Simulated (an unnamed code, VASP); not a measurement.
# One calculation of Fe3PbO4, two programs

```
Fe Pb O
1.0
     3.82092    0.00000    0.00000
     0.00000    3.82092    0.00000
     0.00000    0.00000    6.68770
Fe Pb O
3 1 4
Direct
  0.00000 0.00000 0.00000
  0.50000 0.50000 0.81496
  0.50000 0.50000 0.18504
  0.00000 0.00000 0.50000
  0.00000 0.50000 0.79065
  0.50000 0.00000 0.79065
  0.00000 0.50000 0.20935
  0.50000 0.00000 0.20935
```

Change from the starting cell: species swapped into the RbCu4Se3 type (P4/mmm, No. 123).

Alike in both runs: functional PBE; k mesh 8 × 8 × 6; occupations gaussian, width 0.1 eV; collinear spin.

The unnamed code relaxed the structure, and its values are those at the end. VASP's run is a single point on that final structure, the one shown.

|  | VASP | unnamed code |
| --- | --- | --- |
| version | VASP 6.6.1 | unnamed code |
| potentials or method | VASP PAW PBE potentials, release 64 (Fe, Pb_d, O) | scalar-relativistic, plane waves, PAW |
| plane-wave cutoff (eV) | 520 | 420 |
| valence electrons in the cell | 62 | 86 |

```csv
,VASP,unnamed code,unnamed code less VASP
gap on the k mesh at the Fermi level (eV),none,none,-
pressure (GPa),0.4,0.0,-0.40
rms of the force components (eV/Å),0.012,0.000,-0.0115
net moment per atom (μB),1.27,1.27,0.000
size of the moment on the site where the two differ most (μB),2.88,2.68,-0.206
```

Site moments also hang on the region over which each program counts them. A gap of «none» marks a metal or a gap that the smearing closes. VASP's potentials hold 62 valence electrons a cell and the unnamed code's 86, so a difference there can come from the potentials and not from the codes.

Spin-orbit coupling is off throughout.

Time and hardware:

- unnamed code: 265 s of wall time on 1 thread of an Intel Xeon 6975P-C (Granite Rapids), started by `dft run input.yaml --threads 1 --pin off --max-ram 2560MiB --backend cpu --events-out ev --progress --plain --runs-dir out`.

Each run was timed once on a shared host, so it is rough. The unnamed code's time covers its whole relaxation, of 8 steps. The unnamed code was a development build. These times show the scale of the cost.
